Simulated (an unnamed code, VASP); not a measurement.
# Two plane-wave programs on HfSb3Pb2

```
Hf Sb Pb
1.0
     4.19292   -2.47334   -0.03595
     4.19292    2.47334   -0.03595
    -2.74794    0.00000    8.90328
Hf Sb Pb
1 3 2
Direct
  0.50000 0.50000 0.50000
  0.00000 0.00000 0.00000
  0.39032 0.39032 0.16684
  0.60968 0.60968 0.83316
  0.79699 0.79699 0.37208
  0.20301 0.20301 0.62792
```

Alike in both runs: functional PBE; k mesh 4 × 4 × 2; occupations gaussian, width 0.1 eV; no spin polarisation.

The unnamed code relaxed the structure, and its values are those at the end. VASP's run is a single point on that final structure, the one shown.

```csv
,VASP,unnamed code
version,VASP 6.6.1,unnamed code
potentials or method,"VASP PAW PBE potentials, release 64 (Hf_pv, Sb, Pb_d)","scalar-relativistic, plane waves, PAW"
plane-wave cutoff (eV),520,420
valence electrons in the cell,53,99
```

|  | VASP | unnamed code | unnamed code less VASP |
| --- | --- | --- | --- |
| gap on the k mesh at the Fermi level (eV) | none | none | - |
| pressure (GPa) | -0.1 | 0.0 | +0.13 |
| rms of the force components (eV/Å) | 0.008 | 0.009 | +0.0014 |

A gap of «none» marks a metal or a gap that the smearing closes. VASP's potentials hold 53 valence electrons a cell and the unnamed code's 99, so a difference there can come from the potentials and not from the codes.

The k mesh is coarse, so the values compare programs but aren't converged. Neither program's run includes spin-orbit coupling.

How long it took:

- unnamed code: 218 s of wall time on 1 thread of an Intel Xeon at 2.5 GHz (Skylake/Cascade Lake), started by `dft run input.yaml --threads 1 --pin off --max-ram 2560MiB --backend cpu --events-out ev --progress --plain --runs-dir out`.

Each run was timed once on a host shared with other jobs, which can slow it. The unnamed code's time covers its whole relaxation, of 11 steps. The unnamed code was a development build. These times show the scale of the cost.
